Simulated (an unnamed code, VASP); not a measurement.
# NaH in VASP and in the unnamed code

```
Na H
1.0
     1.92039    3.40190   -0.64350
    -5.90402    3.48818    0.65870
    -1.11603   -2.94737    5.43304
Na H
4 4
Cartesian
  -0.2395 -0.1449 3.2301
  -2.2309 3.3005 3.2376
  -0.6714 1.9094 0.6248
  -4.5831 1.9528 1.2756
  -0.6417 -0.3721 0.8334
  -2.6330 3.0732 0.8407
  -0.2707 2.1363 3.0169
  -4.1822 2.1794 3.6679
```

Change from the starting cell: cell x2, atoms moved at random (sigma 0.1 Å) and cell strained at random (1.5 %), then relaxed without symmetry.

Alike in both runs: functional PBE; k mesh 4 × 2 × 4; occupations gaussian, width 0.1 eV; no spin polarisation.

The unnamed code relaxed the structure, and its values are those at the end. VASP's run is a single point on that final structure, the one shown.

|  | VASP | unnamed code |
| --- | --- | --- |
| version | VASP 6.6.1 | unnamed code |
| potentials or method | VASP PAW PBE potentials, release 64 (Na_pv, H) | scalar-relativistic, plane waves, PAW |
| plane-wave cutoff (eV) | 520 | 420 |
| valence electrons in the cell | 32 | 40 |

```tsv
	VASP	unnamed code	unnamed code less VASP
gap on the k mesh at the Fermi level (eV)	3.45	3.45	0.000
least direct gap on the mesh (eV)	3.45	3.45	0.000
pressure (GPa)	0.0	0.0	+0.03
```

VASP's potentials hold 32 valence electrons a cell and the unnamed code's 40, so a difference there can come from the potentials and not from the codes.

The k mesh is coarse, so the values compare programs but aren't converged.

Cost of the runs:

|  | VASP | unnamed code |
| --- | --- | --- |
| wall time | not given | 52 s |
| run on | 1 core | 1 thread |
| processor | Intel Xeon 6975P-C (Granite Rapids) | Intel Xeon 6975P-C (Granite Rapids) |
| launch command | `mpirun -np 1 vasp_std > vasp.out` | `dft run input.yaml --threads 1 --pin off --max-ram 3072MiB --backend cpu --events-out ev --progress --plain --runs-dir out` |

Each run was timed once on a shared host, so it is rough. The unnamed code's time covers its whole relaxation, of 17 steps. The unnamed code was a development build. These times show the scale of the cost.
